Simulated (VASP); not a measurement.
A run of VASP 6.6.1 is set up as follows.

INCAR

```
PREC     = Accurate       # precision mode
ENCUT    = 520            # plane-wave cutoff, eV
EDIFF    = 1E-6           # SCF threshold, eV
ISMEAR   = 0              # smearing method
SIGMA    = 0.1            # smearing width, eV
LREAL    = F              # projectors in reciprocal space
LASPH    = T              # aspherical terms in the spheres
NELM     = 60             # most SCF steps
ALGO     = Normal         # electronic algorithm
ISIF     = 2              # what is computed and relaxed
LWAVE    = F              # write WAVECAR
LCHARG   = F              # write CHGCAR
GGA      = PE             # functional
NBANDS   = 25             # bands
```

KPOINTS

```
Automatic mesh
0
Gamma
  4 4 4
```

File POSCAR:

```
TePtS3
1.0
    4.8868412100      0.0000000000      0.0000000000
    0.0000000000      4.8868412100      0.0000000000
    0.0000000000      0.0000000000      4.8868412100
Te Pt S
1 1 3
Direct
    0.0000000000      0.0000000000      0.0000000000
    0.5000000000      0.5000000000      0.5000000000
    0.5000000000      0.0000000000      0.5000000000
    0.0000000000      0.5000000000      0.5000000000
    0.5000000000      0.5000000000      0.0000000000
```

Potentials or basis: VASP PAW PBE potentials, release 64 (Te, Pt, S).

Command:

```sh
$ cat potpaw_PBE.64/Te/POTCAR potpaw_PBE.64/Pt/POTCAR potpaw_PBE.64/S/POTCAR > POTCAR
$ mpirun -np 1 vasp_std > vasp.out
```

Question: What does it give for the pressure?

Answer: -7.9 GPa.

Question: Predict the band gap on the k mesh.

Answer: Zero (bands 17 and 18 overlap by 2.94 eV).

Caveat: the cell stands under tension; spin-orbit coupling is left out, which moves the levels of the heavy elements.

Run time: the PBE single point behind this (5 atoms in its input) took 16 s (wall time) on one MPI rank of Intel Xeon Platinum 8488C (Sapphire Rapids). The host was shared with other jobs, which can slow a run.
